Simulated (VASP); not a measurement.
# CoW3 (P4/mmm) in VASP: a series of runs

Runs on CoW3. Level: PBE. Tasks: single point.

Program: VASP 6.6.1. These are calculated values, not measurements. Logs are shortened: lines on timing, memory, paths and dates and some standing lists are left out, and cuts for length are marked.

## Step 1: The cell of the first run

The structure is tetragonal, space group P4/mmm (No. 123). The conventional cell has a = 3.899 Å, b = 3.899 Å, c = 3.704 Å, α = 90.00°, β = 90.00°, γ = 90.00°. Co (site symmetry 4/mmm) has 12 W at 2.69 to 2.76 Å within 3.5 Å. Within 3.5 Å of W (site symmetry mmm) lie 4 Co at 2.69 Å and 8 W at 2.69 to 2.76 Å. W (site symmetry 4/mmm) has 8 W at 2.69 Å and 4 Co at 2.76 Å within 3.5 Å.

## Step 2: Single point, PBE (strain +0.000 along x and y, -0.050 along z)

Contents of INCAR:

```
PREC = Accurate
ENCUT = 520
EDIFF = 1E-6
ISMEAR = 0
SIGMA = 0.15
LREAL = False
LASPH = True
NELM = 100
ALGO = Fast
ISIF = 2
LWAVE = False
LCHARG = True
GGA = PE
LELF = True
LVHAR = True
NBANDS = 34
```

Contents of KPOINTS:

```
regular mesh
0
Gamma
  12 12 12
```

Contents of POSCAR:

```
CoW3
1.0
    3.8992073914      0.0000000000      0.0000000000
    0.0000000000      3.8992073914      0.0000000000
    0.0000000000      0.0000000000      3.7042470218
Co W
1 3
Direct
    0.0000000000      0.0000000000      0.0000000000
    0.0000000000      0.5000000000      0.5000000000
    0.5000000000      0.0000000000      0.5000000000
    0.5000000000      0.5000000000      0.0000000000
```

Potentials or basis: VASP PAW PBE potentials, release 64 (Co, W_sv).

Started as:

```
cat potpaw_PBE.64/Co/POTCAR potpaw_PBE.64/W_sv/POTCAR > POTCAR
mpirun -np 1 vasp_std > vasp.out
```

OUTCAR:

```text
PREC = Accurate
   ENCUT = 520
   EDIFF = 1E-6
   ISMEAR = 0
   LREAL = False
   LASPH = True
   NELM = 100
   ISIF = 2
   GGA = PE

 ion  position               nearest neighbor table
   1  0.000  0.000  0.000-   2 2.69   3 2.69   2 2.69   3 2.69   2 2.69   2 2.69   3 2.69   3 2.69
                             4 2.76   4 2.76   4 2.76   4 2.76
   2  0.000  0.500  0.500-   1 2.69   4 2.69   1 2.69   4 2.69   1 2.69   1 2.69   4 2.69   4 2.69
                             3 2.76   3 2.76   3 2.76   3 2.76
   3  0.500  0.000  0.500-   1 2.69   4 2.69   1 2.69   4 2.69   4 2.69   4 2.69   1 2.69   1 2.69
                             2 2.76   2 2.76   2 2.76   2 2.76
   4  0.500  0.500  0.000-   2 2.69   3 2.69   2 2.69   3 2.69   3 2.69   3 2.69   2 2.69   2 2.69
                             1 2.76   1 2.76   1 2.76   1 2.76

  LATTYP: Found a simple tetragonal cell.
 ALAT       =     3.8992073914
 C/A-ratio  =     0.9500000000

  Lattice vectors:

 A1 = (   3.8992073914,   0.0000000000,   0.0000000000)
 A2 = (   0.0000000000,   3.8992073914,   0.0000000000)
 A3 = (   0.0000000000,   0.0000000000,   3.7042470218)

Analysis of symmetry for initial positions (statically):
=====================================================================
 Subroutine PRICEL returns:
 Original cell was already a primitive cell.

 Routine SETGRP: Setting up the symmetry group for a
 simple tetragonal supercell.

 Subroutine GETGRP returns: Found 16 space group operations
 (whereof 16 operations were pure point group operations)
 out of a pool of 16 trial point group operations.

The static configuration has the point symmetry D_4h.

Analysis of symmetry for dynamics (positions and initial velocities):
=====================================================================
 Subroutine PRICEL returns:
 Original cell was already a primitive cell.

 Routine SETGRP: Setting up the symmetry group for a
 simple tetragonal supercell.

 Subroutine GETGRP returns: Found 16 space group operations
 (whereof 16 operations were pure point group operations)
 out of a pool of 16 trial point group operations.

The dynamic configuration has the point symmetry D_4h.

 Subroutine INISYM returns: Found 16 space group operations
 (whereof 16 operations are pure point group operations),
 and found     1 'primitive' translations

----------------------------------------------------------------------------------------

                                     Primitive cell

  volume of cell :      56.3187

  direct lattice vectors                    reciprocal lattice vectors
[... 95 lines left out ...]
   IBRION =     -1    ionic relax: 0-MD 1-quasi-New 2-CG
   NFREE  =      0    steps in history (QN), initial steepest desc. (CG)
   ISIF   =      2    stress and relaxation
   ISYM   =      2    0-nonsym 1-usesym 2-fastsym
   POTIM  = 0.5000    time-step for ionic-motion
   TEBEG  =    0.0;   TEEND  =   0.0 temperature during run
   PSTRESS=    0.0 pullay stress
   NELECT =      51.0000    total number of electrons
   NUPDOWN=      -1.0000    fix difference up-down
   EMIN   =  10.00;   EMAX   =-10.00  energy-range for DOS
   EFERMI =   0.00;   METHOD = LEGACY
   ISMEAR =     0;   SIGMA  =   0.15  broadening in eV -4-tet -1-fermi 0-gaus
   EFERMI_NEDOS =   21; number of points for ismear=-14 and -15
   IALGO  =     68    algorithm
   IMIX   =      4    mixing-type and parameters
     AMIX     =   0.40;   BMIX     =  1.00
     AMIX_MAG =   1.60;   BMIX_MAG =  1.00
  volume/ion in A,a.u.               =      14.08        95.01
  Fermi-wavevector in a.u.,A,eV,Ry     =   1.583850  2.993042 34.131310  2.508580
  Thomas-Fermi vector in A             =   2.683557
   LORBIT       =      0    0 simple, 1 ext, 2 COOP (PROOUT), +10 PAW based schemes
   GGA     = PE    functional components
   LHFCALC =     F    Hartree Fock is set to
   AEXX    =    0.0000 exact exchange contribution
   IVDW    =     0    specifies the selected vdW correction
   LEPSILON=     F    determine dielectric tensor
   LRPA    =     F    only Hartree local field effects (RPA)
 non-spin polarized calculation
 RMM-DIIS sequential band-by-band and
 Gauss-broadening in eV      SIGMA  =   0.15
  energy-cutoff  :      520.00
  volume of cell :       56.32
 maximum number of plane-waves:      1550
 NGX is ok and might be reduce to    30
   NGX = 15   NGY = 15   NGZ = 13

 number of electron      51.0000003 magnetization

 Free energy of the ion-electron system (eV)
  ---------------------------------------------------
  ext. energy  EPLUGINS =         0.00000000
  ---------------------------------------------------
  free energy    TOTEN  =       -44.71113043 eV

  energy without entropy =      -44.65995631  energy(sigma->0) =      -44.68554337

 E-fermi :  11.2913     XC(G=0): -13.7926

 val. band max:       11.2894608852   @ k =   0.5000   0.4167   0.0833
 cond. band min:      11.2916553287   @ k =   0.5000   0.1667   0.5000
 fundamental gap:      0.0021944435
 Fermi energy:        11.2913091340

 k-point     1 :       0.0000    0.0000    0.0000
  band No.  band energies     occupation
      1     -62.3433      2.00000
      2     -62.1766      2.00000
      3     -62.0862      2.00000
      4     -27.1488      2.00000
      5     -27.1488      2.00000
      6     -27.1240      2.00000
[... 877 lines left out ...]
     33      14.9473      0.00000
     34      15.6016      0.00000

 [... further k-points ...]

------------------------ aborting loop because EDIFF is reached ----------------------------------------

  FORCE on cell =-STRESS in cart. coord.  units (eV):
  Direction    XX          YY          ZZ          XY          YZ          ZX
  --------------------------------------------------------------------------------------
  -------------------------------------------------------------------------------------
  Total        5.6338192      5.6338192      5.9858241      0.0000000      0.0000000      0.0000000
  in kB      160.2731885    160.2731885    170.2871674      0.0000000      0.0000000      0.0000000
  external PRESSURE =     163.6111814 kB  Pullay stress =       0.0000000 kB

 VOLUME and BASIS-vectors are now :
 -----------------------------------------------------------------------------
  energy-cutoff  :      520.00
  volume of cell :       56.32
      direct lattice vectors                 reciprocal lattice vectors
     3.899207391  0.000000000  0.000000000     0.256462378  0.000000000  0.000000000
     0.000000000  3.899207391  0.000000000     0.000000000  0.256462378  0.000000000
     0.000000000  0.000000000  3.704247022     0.000000000  0.000000000  0.269960398

 POSITION                                       TOTAL-FORCE (eV/Angst)
 -----------------------------------------------------------------------------------
      0.00000      0.00000      0.00000         0.000000      0.000000      0.000000
      0.00000      1.94960      1.85212         0.000000      0.000000      0.000000
      1.94960      0.00000      1.85212         0.000000      0.000000      0.000000
      1.94960      1.94960      0.00000         0.000000      0.000000      0.000000
 -----------------------------------------------------------------------------------
    total drift:                                0.000000      0.000000     -0.000000

  FREE ENERGIE OF THE ION-ELECTRON SYSTEM (eV)
  ---------------------------------------------------
  free  energy   TOTEN  =       -44.7111304290 eV

  energy  without entropy=      -44.6599563102  energy(sigma->0) =      -44.68554337
```

OSZICAR:

```text
N       E                     dE             d eps       ncg     rms          rms(c)
DAV:   1     0.599413249544E+03    0.59941E+03   -0.27743E+04 13488   0.180E+03
DAV:   2    -0.122941891165E+02   -0.61171E+03   -0.59389E+03 13748   0.544E+02
DAV:   3    -0.470565957331E+02   -0.34762E+02   -0.32314E+02 15408   0.130E+02
DAV:   4    -0.483222864368E+02   -0.12657E+01   -0.12345E+01 16144   0.234E+01
DAV:   5    -0.483526979845E+02   -0.30412E-01   -0.30352E-01 16732   0.371E+00    0.423E+01
RMM:   6    -0.651822924655E+02   -0.16830E+02   -0.70732E+01 15696   0.522E+01    0.484E+01
RMM:   7    -0.450643897243E+02    0.20118E+02   -0.23639E+01 13531   0.346E+01    0.150E+01
RMM:   8    -0.460447387096E+02   -0.98035E+00   -0.52683E+00 14572   0.121E+01    0.156E+01
RMM:   9    -0.450699167579E+02    0.97482E+00   -0.23099E+00 15555   0.119E+01    0.725E+00
RMM:  10    -0.447349179496E+02    0.33500E+00   -0.25198E-01 15762   0.321E+00    0.296E+00
RMM:  11    -0.447240381124E+02    0.10880E-01   -0.81265E-02 17043   0.955E-01    0.182E+00
RMM:  12    -0.447131326368E+02    0.10905E-01   -0.18382E-02 17880   0.689E-01    0.649E-01
RMM:  13    -0.447110908015E+02    0.20418E-02   -0.61748E-03 17539   0.338E-01    0.203E-01
RMM:  14    -0.447113475234E+02   -0.25672E-03   -0.10923E-03 18723   0.193E-01    0.216E-01
RMM:  15    -0.447111227929E+02    0.22473E-03   -0.39707E-04 17387   0.126E-01    0.486E-02
RMM:  16    -0.447111270354E+02   -0.42425E-05   -0.13341E-04 18611   0.522E-02    0.185E-02
RMM:  17    -0.447111296749E+02   -0.26395E-05   -0.25706E-05 17226   0.259E-02    0.295E-03
RMM:  18    -0.447111304290E+02   -0.75405E-06   -0.45028E-06 12447   0.129E-02
   1 F= -.44711130E+02 E0= -.44685543E+02  d E =-.511741E-01
```

stdout:

```text
POSCAR found type information on POSCAR CoW
 POSCAR found :  2 types and       4 ions
 scaLAPACK will be used
 LDA part: xc-table for (Slater+PW92), standard interpolation
 POSCAR, INCAR and KPOINTS ok, starting setup
 FFT: planning ... GRIDC
 FFT: planning ... GRID_SOFT
 FFT: planning ... GRID
 WAVECAR not read
 entering main loop
```

Wall time 11 min (1 thread of AMD EPYC 7R43 (Zen 3), shared host); peak memory 0.37 GiB.

Results:

```
Free energy            : -44.7111 eV
Pressure               : 16.4 GPa
Band gap on the k mesh : zero (an odd number of electrons rules out a gap without spin polarisation)
```

Caveat: the cell differs from its parent crystal (strain +0.000 along x and y, -0.050 along z); the cell stands under pressure; spin-orbit coupling is left out, which moves the levels of the heavy elements; the run has no spin polarisation. Spin polarisation is off, so any magnetic state and its effect on volume and gap are missing.

## Step 3: Single point, PBE (strain -0.025 along x and y, +0.000 along z)

Contents of INCAR:

```
PREC = Accurate
ENCUT = 520
EDIFF = 1E-7
ISMEAR = 0
SIGMA = 0.15
LREAL = F
LASPH = T
NELM = 60
ALGO = Fast
ISIF = 2
LWAVE = F
LCHARG = F
GGA = PE
NBANDS = 34
```

KPOINTS is that of step 2.

Contents of POSCAR:

```
CoW3
1.0
    3.8017272066      0.0000000000      0.0000000000
    0.0000000000      3.8017272066      0.0000000000
    0.0000000000      0.0000000000      3.8992073914
Co W
1 3
Direct
    0.0000000000      0.0000000000      0.0000000000
    0.0000000000      0.5000000000      0.5000000000
    0.5000000000      0.0000000000      0.5000000000
    0.5000000000      0.5000000000      0.0000000000
```

Potentials or basis: VASP PAW PBE potentials, release 64 (Co, W_sv).

Started as:

```
cat potpaw_PBE.64/Co/POTCAR potpaw_PBE.64/W_sv/POTCAR > POTCAR
mpirun -np 1 vasp_std > vasp.out
```

OUTCAR:

```text
PREC = Accurate
   ENCUT = 520
   EDIFF = 1E-7
   ISMEAR = 0
   LREAL = F
   LASPH = T
   NELM = 60
   ISIF = 2
   GGA = PE

 ion  position               nearest neighbor table
   1  0.000  0.000  0.000-   4 2.69   4 2.69   4 2.69   4 2.69   3 2.72   2 2.72   3 2.72   2 2.72
                             3 2.72   2 2.72   3 2.72   2 2.72
   2  0.000  0.500  0.500-   3 2.69   3 2.69   3 2.69   3 2.69   4 2.72   1 2.72   1 2.72   1 2.72
                             4 2.72   4 2.72   4 2.72   1 2.72
   3  0.500  0.000  0.500-   2 2.69   2 2.69   2 2.69   2 2.69   4 2.72   1 2.72   4 2.72   4 2.72
[... 1094 lines left out ...]
  --------------------------------------------------------------------------------------
  -------------------------------------------------------------------------------------
  Total        5.8589299      5.8589299      5.4265318      0.0000000      0.0000000      0.0000000
  in kB      166.5676466    166.5676466    154.2746948      0.0000000      0.0000000      0.0000000
  external PRESSURE =     162.4699960 kB  Pullay stress =       0.0000000 kB

 VOLUME and BASIS-vectors are now :
 -----------------------------------------------------------------------------
  energy-cutoff  :      520.00
  volume of cell :       56.36
      direct lattice vectors                 reciprocal lattice vectors
     3.801727207  0.000000000  0.000000000     0.263038336  0.000000000  0.000000000
     0.000000000  3.801727207  0.000000000     0.000000000  0.263038336  0.000000000
     0.000000000  0.000000000  3.899207391     0.000000000  0.000000000  0.256462378

 POSITION                                       TOTAL-FORCE (eV/Angst)
 -----------------------------------------------------------------------------------
      0.00000      0.00000      0.00000         0.000000      0.000000      0.000000
      0.00000      1.90086      1.94960         0.000000      0.000000      0.000000
      1.90086      0.00000      1.94960         0.000000      0.000000      0.000000
      1.90086      1.90086      0.00000         0.000000      0.000000      0.000000
 -----------------------------------------------------------------------------------
    total drift:                                0.000000      0.000000      0.000000

  FREE ENERGIE OF THE ION-ELECTRON SYSTEM (eV)
  ---------------------------------------------------
  free  energy   TOTEN  =       -44.7197268743 eV

  energy  without entropy=      -44.6685675291  energy(sigma->0) =      -44.69414720
```

OSZICAR:

```text
N       E                     dE             d eps       ncg     rms          rms(c)
DAV:   1     0.600692951244E+03    0.60069E+03   -0.27788E+04 13456   0.180E+03
DAV:   2    -0.125851812103E+02   -0.61328E+03   -0.59531E+03 13792   0.544E+02
DAV:   3    -0.470761414062E+02   -0.34491E+02   -0.32089E+02 15254   0.130E+02
[... 11 lines left out ...]
RMM:  15    -0.447197133817E+02    0.37934E-03   -0.68038E-04 18265   0.160E-01    0.593E-02
RMM:  16    -0.447197232107E+02   -0.98290E-05   -0.18214E-04 18820   0.528E-02    0.168E-02
RMM:  17    -0.447197260197E+02   -0.28091E-05   -0.31931E-05 20897   0.251E-02    0.442E-03
RMM:  18    -0.447197265869E+02   -0.56718E-06   -0.39570E-06 17757   0.107E-02    0.606E-03
RMM:  19    -0.447197269319E+02   -0.34502E-06   -0.97076E-07 14562   0.613E-03    0.238E-03
RMM:  20    -0.447197268743E+02    0.57668E-07   -0.31237E-07 11313   0.324E-03
   1 F= -.44719727E+02 E0= -.44694147E+02  d E =-.511593E-01
```

stdout:

```text
POSCAR found type information on POSCAR CoW
 POSCAR found :  2 types and       4 ions
 scaLAPACK will be used
 LDA part: xc-table for (Slater+PW92), standard interpolation
 POSCAR, INCAR and KPOINTS ok, starting setup
 FFT: planning ... GRIDC
 FFT: planning ... GRID_SOFT
 FFT: planning ... GRID
 WAVECAR not read
 entering main loop
WARNING in EDDRMM: call to ZHEGV failed, returncode =   6  3     34
```

Run time: 12 min. Hardware: 1 thread of AMD EPYC 7R43 (Zen 3), shared host; peak memory 0.36 GiB.

What came out:

```
Free energy            : -44.7197 eV
Pressure               : 16.2 GPa
Band gap on the k mesh : zero (an odd number of electrons rules out a gap without spin polarisation)
```

Stress tensor (GPa, compression positive):
```
16.66  0.00  0.00
 0.00 16.66  0.00
 0.00  0.00 15.43
```

Caveat: the cell differs from its parent crystal (strain -0.025 along x and y, +0.000 along z); the cell stands under pressure; spin-orbit coupling is left out, which moves the levels of the heavy elements; the run has no spin polarisation. Spin polarisation is off, so any magnetic state and its effect on volume and gap are missing.
